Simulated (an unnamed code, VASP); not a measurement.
## One calculation of BP, two programs

The input INCAR:

```
SYSTEM = BP
  ALGO = Normal
  DIPOL = 0.5 0.5 0.603
  EDIFF = 1E-6
  ENCUT = 420
  GGA = CA
  GGA_COMPAT = .False.
  IDIPOL = 3
  ISIF = 2
  ISMEAR = 0
  LASPH = .True.
  LCHARG = .False.
  LDIPOL = .True.
  LREAL = .False.
  LWAVE = .False.
  NBANDS = 11
  NELM = 120
  NELMDL = -8
  PREC = Accurate
  SIGMA = 0.04
```

KPOINTS

```
k-points
0
Gamma
  12 12 1
  0 0 0
```

File POSCAR:

```
BP
1.0
    3.1662813881      0.0000000000      0.0000000000
   -1.5831406940      2.7420801176      0.0000000000
    0.0000000000      0.0000000000     18.0000000000
B P
1 1
Direct
    0.0000000000      0.0000000000      0.6035126577
    0.6666666667      0.3333333333      0.6030043577
```

Input for the unnamed code:

```yaml
crystal:
  lattice:
    - [3.1662813881, 0.0, 0.0]
    - [-1.583140694, 2.7420801176, 0.0]
    - [0.0, 0.0, 18.0]
  atoms:
    - { symbol: B, position: [0.0, 0.0, 0.6035126577] }
    - { symbol: P, position: [0.6666666667, 0.3333333333, 0.6030043577] }
basis:
  ecutwfc: 420
kpoints:
  mp_grid: { grid: [12, 12, 1] }
hamiltonian:
  xc: lda
  pseudopotentials: { kind: paw, paw: { folder: soft_1 } }
scf:
  occupations: { method: gaussian, width: 0.04 }
  n_extra_bands: 6
  max_iter: 160
output:
  forces: true
  eigenvalues: true
  write_density: true
  write_potential: true
  elf: true
  volumetric_format: npy
efield:
  axis: 3
  dipole_correction: true
```

Alike in both runs: task single point; functional LDA; k mesh 12 × 12 × 1; occupations gaussian, width 0.04 eV; no spin polarisation.

|  | VASP | unnamed code |
| --- | --- | --- |
| version | VASP 6.6.1 | unnamed code |
| potentials or method | VASP PAW LDA potentials, release 64 (B, P), cutoff 420 eV | scalar-relativistic, plane waves, PAW |
| valence electrons in the cell | 8 | 8 |

|  | VASP | unnamed code | unnamed code less VASP |
| --- | --- | --- | --- |
| gap on the k mesh at the Fermi level (eV) | 0.80 | 0.79 | -0.011 |
| least direct gap on the mesh (eV) | 0.80 | 0.79 | -0.011 |
| rms of the force components (eV/Å) | 0.015 | 0.015 | 0.0000 |

The unnamed code warns that its potentials were made for another functional, while VASP's fit it. LDA's correlation is that of Perdew and Zunger in VASP and of Perdew and Wang (1992) in the unnamed code. Atom by atom the forces differ by 0.000 eV/Å (rms over components). The unnamed code's warnings: xc potential rough in thin density.

Run times:

- unnamed code: 1.8 s of wall time on 2 threads of an AMD EPYC 7R13 (Zen 3), started by `dft run input.yaml --threads 2 --pin off --max-ram 5120MiB --backend cpu --events-out ev --progress --plain --runs-dir out`.

Each run was timed once on a shared host, so it is rough. A time includes anything else that the run computed. The unnamed code was a development build.
